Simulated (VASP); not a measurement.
# HfTe2WS2 (an interface model) in VASP: single point with LDA

Aim: the single point of HfTe2WS2 (an interface model) with LDA.

Everything below comes from runs of VASP 6.6.1. Logs are shortened: lines on timing, memory, paths and dates and some standing lists are left out, and cuts for length are marked.

## (1) The cell of the first run

The cell holds layers of an interface, 6 atoms: a = 3.518 Å, b = 3.518 Å, c = 24.520 Å, α = 90.00°, β = 90.00°, γ = 120.00°.

## (2) Single point, LDA

The input, INCAR:

```
PREC = Accurate ; ENCUT = 400
EDIFF = 1E-6 ; ISMEAR = 0
SIGMA = 0.04 ; LREAL = False
LASPH = True ; NELM = 120
ALGO = Normal ; ISIF = 2
LWAVE = False ; LCHARG = False
LDIPOL = True ; IDIPOL = 3
DIPOL = 0.5 0.5 0.508 ; GGA = CA
NBANDS = 33 ; GGA_COMPAT = False
NELMDL = -8
```

The input, KPOINTS:

```
regular mesh
0
Gamma
  12 12 1
```

The input, POSCAR:

```
HfTe2WS2
1.0
    3.5182969816      0.0000000000      0.0000000000
   -1.7591484908      3.0469345642      0.0000000000
    0.0000000000      0.0000000000     24.5200000000
Te W S Hf
2 1 2 1
Direct
    0.6666666667      0.3333333333      0.3050588781
    0.6666666667      0.3333333333      0.4506948240
    0.3333333333      0.6666666667      0.3777794690
    0.3333333333      0.6666666667      0.5778465364
    0.0000000000      0.0000000000      0.6972650152
    0.6666666667      0.3333333333      0.6378479363
```

Potentials or basis: VASP PAW LDA potentials, release 64 (Te, W_sv, S, Hf_pv).

Command:

```bash
$ cat potpaw_LDA.64/Te/POTCAR potpaw_LDA.64/W_sv/POTCAR potpaw_LDA.64/S/POTCAR potpaw_LDA.64/Hf_pv/POTCAR > POTCAR
$ mpirun -np 1 vasp_std > vasp.out
```

OUTCAR:

```text
PREC = Accurate
   ENCUT = 400
   EDIFF = 1E-6
   ISMEAR = 0
   LREAL = False
   LASPH = True
   NELM = 120
   ISIF = 2
   GGA = CA
   NELMDL = -8

 ion  position               nearest neighbor table
   1  0.667  0.333  0.305-   3 2.70   3 2.70   3 2.70   2 3.57
   2  0.667  0.333  0.451-   3 2.71   3 2.71   3 2.71   1 3.57
   3  0.333  0.667  0.378-   1 2.70   1 2.70   1 2.70   2 2.71   2 2.71   2 2.71
   4  0.333  0.667  0.578-   6 2.51   6 2.51   6 2.51
   5  0.000  0.000  0.697-   6 2.50   6 2.50   6 2.50
   6  0.667  0.333  0.638-   5 2.50   5 2.50   5 2.50   4 2.51   4 2.51   4 2.51

  LATTYP: Found a hexagonal cell.
 ALAT       =     3.5182969816
 C/A-ratio  =     6.9692809130

  Lattice vectors:

 A1 = (   3.5182969816,   0.0000000000,   0.0000000000)
 A2 = (  -1.7591484908,   3.0469345642,   0.0000000000)
 A3 = (   0.0000000000,   0.0000000000,  24.5200000000)

Analysis of symmetry for initial positions (statically):
=====================================================================
 Subroutine PRICEL returns:
 Original cell was already a primitive cell.

 Routine SETGRP: Setting up the symmetry group for a
 hexagonal supercell.

 Subroutine GETGRP returns: Found  6 space group operations
 (whereof  6 operations were pure point group operations)
 out of a pool of 24 trial point group operations.

The static configuration has the point symmetry C_3v.

Analysis of symmetry for dynamics (positions and initial velocities):
=====================================================================
 Subroutine PRICEL returns:
 Original cell was already a primitive cell.

 Routine SETGRP: Setting up the symmetry group for a
 hexagonal supercell.

 Subroutine GETGRP returns: Found  6 space group operations
 (whereof  6 operations were pure point group operations)
 out of a pool of 24 trial point group operations.

The dynamic configuration has the point symmetry C_3v.

 Subroutine INISYM returns: Found  6 space group operations
 (whereof  6 operations are pure point group operations),
 and found     1 'primitive' translations

----------------------------------------------------------------------------------------

                                     Primitive cell

  volume of cell :     262.8549

  direct lattice vectors                    reciprocal lattice vectors
     3.518296982  0.000000000  0.000000000     0.284228422  0.164099356  0.000000000
    -1.759148491  3.046934564  0.000000000     0.000000000  0.328198712  0.000000000
     0.000000000  0.000000000 24.520000000     0.000000000  0.000000000  0.040783034

  length of vectors
     3.518296982  3.518296982 24.520000000     0.328198712  0.328198712  0.040783034

  position of ions in fractional coordinates (direct lattice)
     0.666666667  0.333333333  0.305058878
     0.666666667  0.333333333  0.450694824
     0.333333333  0.666666667  0.377779469
     0.333333333  0.666666667  0.577846536
     0.000000000  0.000000000  0.697265015
     0.666666667  0.333333333  0.637847936

  ion indices of the primitive-cell ions
   primitive index   ion index
                 1           1
                 2           2
                 3           3
                 4           4
                 5           5
                 6           6

----------------------------------------------------------------------------------------

 KPOINTS: regular mesh

Automatic generation of k-mesh.
 Grid dimensions read from file:
 generate k-points for:   12   12    1

 Generating k-lattice:

  Cartesian coordinates                     Fractional coordinates (reciprocal lattice)
     0.023685702  0.013674946  0.000000000     0.083333333 -0.000000000  0.000000000
     0.000000000  0.027349893  0.000000000     0.000000000  0.083333333  0.000000000
     0.000000000  0.000000000  0.040783034     0.000000000  0.000000000  1.000000000

  Length of vectors
     0.027349893  0.027349893  0.040783034

  Shift w.r.t. Gamma in fractional coordinates (k-lattice)
     0.000000000  0.000000000  0.000000000

 Subroutine IBZKPT returns following result:
 ===========================================

 Found     19 irreducible k-points:

 Following reciprocal coordinates:
            Coordinates               Weight
  0.000000  0.000000  0.000000      1.000000
  0.083333 -0.000000  0.000000      6.000000
  0.166667 -0.000000  0.000000      6.000000
  0.250000 -0.000000  0.000000      6.000000
  0.333333 -0.000000  0.000000      6.000000
  0.416667 -0.000000  0.000000      6.000000
[... 11 lines left out ...]
  0.333333  0.250000  0.000000     12.000000
  0.333333  0.333333  0.000000      2.000000
   k-points           NKPTS =     19   k-points in BZ     NKDIM =     19   number of bands    NBANDS=     33
   number of dos      NEDOS =    301   number of ions     NIONS =      6
   total plane-waves  NPLWV =  92160
   dimension x,y,z NGX =    24 NGY =   24 NGZ =  160
   dimension x,y,z NGXF=    48 NGYF=   48 NGZF=  320
   ions per type =               2   1   2   1
   NGX,Y,Z   is equivalent  to a cutoff of  11.34, 11.34, 10.85 a.u.
   NGXF,Y,Z  is equivalent  to a cutoff of  22.68, 22.68, 21.70 a.u.
 SYSTEM =  unknown system
   PREC   = accura    normal or accurate (medium, high low for compatibility)
   ISTART =      0    job   : 0-new  1-cont  2-samecut
   ICHARG =      2    charge: 1-file 2-atom 10-const
   ISPIN  =      1    spin polarized calculation?
   LNONCOLLINEAR =      F non collinear calculations
   LSORBIT =      F    spin-orbit coupling
   LASPH  =      T    aspherical Exc in radial PAW
   ENCUT  =  400.0 eV  29.40 Ry    5.42 a.u.   5.74  5.74 39.99*2*pi/ulx,y,z
   NELM   =    120;   NELMIN=  2; NELMDL= -8     # of ELM steps
   EDIFF  = 0.1E-05   stopping-criterion for ELM
   LREAL  =      F    real-space projection
   EDIFFG = 0.1E-04   stopping-criterion for IOM
   NSW    =      0    number of steps for IOM
   IBRION =     -1    ionic relax: 0-MD 1-quasi-New 2-CG
   NFREE  =      0    steps in history (QN), initial steepest desc. (CG)
   ISIF   =      2    stress and relaxation
   ISYM   =      2    0-nonsym 1-usesym 2-fastsym
   POTIM  = 0.5000    time-step for ionic-motion
   TEBEG  =    0.0;   TEEND  =   0.0 temperature during run
   PSTRESS=    0.0 pullay stress
   NELECT =      48.0000    total number of electrons
   NUPDOWN=      -1.0000    fix difference up-down
   EMIN   =  10.00;   EMAX   =-10.00  energy-range for DOS
   EFERMI =   0.00;   METHOD = LEGACY
   ISMEAR =     0;   SIGMA  =   0.04  broadening in eV -4-tet -1-fermi 0-gaus
   EFERMI_NEDOS =   21; number of points for ismear=-14 and -15
   IALGO  =     38    algorithm
   IMIX   =      4    mixing-type and parameters
     AMIX     =   0.40;   BMIX     =  1.00
     AMIX_MAG =   1.60;   BMIX_MAG =  1.00
  volume/ion in A,a.u.               =      43.81       295.64
  Fermi-wavevector in a.u.,A,eV,Ry     =   0.928788  1.755155 11.737024  0.862647
  Thomas-Fermi vector in A             =   2.055002
   LORBIT       =      0    0 simple, 1 ext, 2 COOP (PROOUT), +10 PAW based schemes
   GGA     = CA    functional components
   LHFCALC =     F    Hartree Fock is set to
   AEXX    =    0.0000 exact exchange contribution
   IVDW    =     0    specifies the selected vdW correction
   LEPSILON=     F    determine dielectric tensor
   LRPA    =     F    only Hartree local field effects (RPA)
 non-spin polarized calculation
 Gauss-broadening in eV      SIGMA  =   0.04
  energy-cutoff  :      400.00
  volume of cell :      262.85
 maximum number of plane-waves:      4816
 NGX is ok and might be reduce to    24
   NGX = 11   NGY = 11   NGZ = 79

 dipolmoment           0.000000      0.000000     -0.002547 electrons x Angstroem

 number of electron      48.0000005 magnetization

 dipolmoment           0.000000      0.000000      0.026026 electrons x Angstroem

 Free energy of the ion-electron system (eV)
  ---------------------------------------------------
  ext. energy  EPLUGINS =         0.00000000
  ---------------------------------------------------
  free energy    TOTEN  =       -46.72482515 eV

  energy without entropy =      -46.72403563  energy(sigma->0) =      -46.72443039

 E-fermi :   0.7616     XC(G=0):  -5.9469

 val. band max:        0.5907815958   @ k =   0.3333   0.2500   0.0000
 cond. band min:       0.7627089996   @ k =   0.5000  -0.0000   0.0000
 fundamental gap:      0.1719274038
 Fermi energy:         0.7616130594

 k-point     1 :       0.0000    0.0000    0.0000
  band No.  band energies     occupation
      1     -72.6017      2.00000
      2     -37.0910      2.00000
      3     -37.0391      2.00000
      4     -37.0391      2.00000
      5     -30.4496      2.00000
      6     -30.3141      2.00000
[... 25 lines left out ...]
     32       5.1302      0.00000
     33       5.5876      0.00000

 k-point     2 :       0.0833   -0.0000    0.0000
  band No.  band energies     occupation
      1     -72.6014      2.00000
      2     -37.0894      2.00000
      3     -37.0469      2.00000
      4     -37.0410      2.00000
      5     -30.4457      2.00000
      6     -30.3335      2.00000
[... 25 lines left out ...]
     32       5.1592      0.00000
     33       5.3385      0.00000

 k-point     3 :       0.1667   -0.0000    0.0000
  band No.  band energies     occupation
      1     -72.6007      2.00000
      2     -37.0849      2.00000
      3     -37.0680      2.00000
      4     -37.0460      2.00000
      5     -30.4353      2.00000
      6     -30.3858      2.00000
[... 25 lines left out ...]
     32       4.8515      0.00000
     33       5.5825      0.00000

 k-point     4 :       0.2500   -0.0000    0.0000
  band No.  band energies     occupation
      1     -72.5997      2.00000
      2     -37.0966      2.00000
      3     -37.0789      2.00000
      4     -37.0528      2.00000
      5     -30.4571      2.00000
      6     -30.4202      2.00000
[... 25 lines left out ...]
     32       5.0983      0.00000
     33       5.7216      0.00000

 k-point     5 :       0.3333   -0.0000    0.0000
  band No.  band energies     occupation
      1     -72.5987      2.00000
      2     -37.1251      2.00000
      3     -37.0728      2.00000
      4     -37.0596      2.00000
      5     -30.5263      2.00000
      6     -30.4059      2.00000
[... 424 lines left out ...]
 k-point    17 :       0.2500    0.2500    0.0000
  band No.  band energies     occupation
      1     -72.5977      2.00000
      2     -37.1325      2.00000
      3     -37.0876      2.00000
      4     -37.0667      2.00000
      5     -30.5411      2.00000
      6     -30.4332      2.00000
[... 25 lines left out ...]
     32       5.1772      0.00000
     33       5.8364      0.00000

 k-point    18 :       0.3333    0.2500    0.0000
  band No.  band energies     occupation
      1     -72.5974      2.00000
      2     -37.1341      2.00000
      3     -37.0989      2.00000
      4     -37.0645      2.00000
      5     -30.5432      2.00000
      6     -30.4619      2.00000
[... 25 lines left out ...]
     32       5.2344      0.00000
     33       5.5388      0.00000

 k-point    19 :       0.3333    0.3333    0.0000
  band No.  band energies     occupation
      1     -72.5972      2.00000
      2     -37.1259      2.00000
      3     -37.1118      2.00000
      4     -37.0637      2.00000
      5     -30.5088      2.00000
      6     -30.5079      2.00000
[... 25 lines left out ...]
     32       5.4416      0.00000
     33       5.4572      0.00000

------------------------ aborting loop because EDIFF is reached ----------------------------------------

 vacuum level on the upper side and lower side of the slab       (xc-potential included)        -0.083        -0.519

  FORCE on cell =-STRESS in cart. coord.  units (eV):
  Direction    XX          YY          ZZ          XY          YZ          ZX
  --------------------------------------------------------------------------------------
  -------------------------------------------------------------------------------------
  Total       -0.1246075     -0.1246075      0.1984117      0.0000000      0.0000000      0.0000000
  in kB       -0.7595189     -0.7595189      1.2093769      0.0000000      0.0000000      0.0000000
  external PRESSURE =      -0.1032203 kB  Pullay stress =       0.0000000 kB

 VOLUME and BASIS-vectors are now :
 -----------------------------------------------------------------------------
  energy-cutoff  :      400.00
  volume of cell :      262.85
      direct lattice vectors                 reciprocal lattice vectors
     3.518296982  0.000000000  0.000000000     0.284228422  0.164099356  0.000000000
    -1.759148491  3.046934564  0.000000000     0.000000000  0.328198712  0.000000000
     0.000000000  0.000000000 24.520000000     0.000000000  0.000000000  0.040783034

 POSITION                                       TOTAL-FORCE (eV/Angst)
 -----------------------------------------------------------------------------------
      1.75915      1.01564      7.48004        -0.000000      0.000000     -0.078024
      1.75915      1.01564     11.05104         0.000000      0.000000      0.072498
     -0.00000      2.03129      9.26315        -0.000000      0.000000      0.000306
     -0.00000      2.03129     14.16880        -0.000000      0.000000      0.035977
      0.00000      0.00000     17.09694         0.000000      0.000000     -0.032499
      1.75915      1.01564     15.64003        -0.000000     -0.000000      0.001743
 -----------------------------------------------------------------------------------
    total drift:                                0.000000     -0.000000      0.001716

  FREE ENERGIE OF THE ION-ELECTRON SYSTEM (eV)
  ---------------------------------------------------
  free  energy   TOTEN  =       -46.7248251497 eV

  energy  without entropy=      -46.7240356272  energy(sigma->0) =      -46.72443039

 vacuum level on the upper side and lower side of the slab         5.983         5.536
```

Wall time 6.4 min (1 thread of Intel Xeon 8481C, shared host); peak memory 0.32 GiB.

Results:

| Item | Value |
| --- | --- |
| Free energy | -46.7248 eV |
| Largest force | 0.078 eV/Å |
| Band gap on the k mesh | zero (bands 24 and 25 overlap by 0.02 eV) |

Forces in eV/Å, atoms in the order of the input:
```
Te   0.000  0.000 -0.078
Te   0.000  0.000  0.072
W    0.000  0.000  0.000
S    0.000  0.000  0.036
S    0.000  0.000 -0.032
Hf   0.000  0.000  0.002
```

Caveat: spin-orbit coupling is left out, which moves the levels of the heavy elements.

The gap in the log of VASP goes by the Fermi energy; the results here count the filled bands.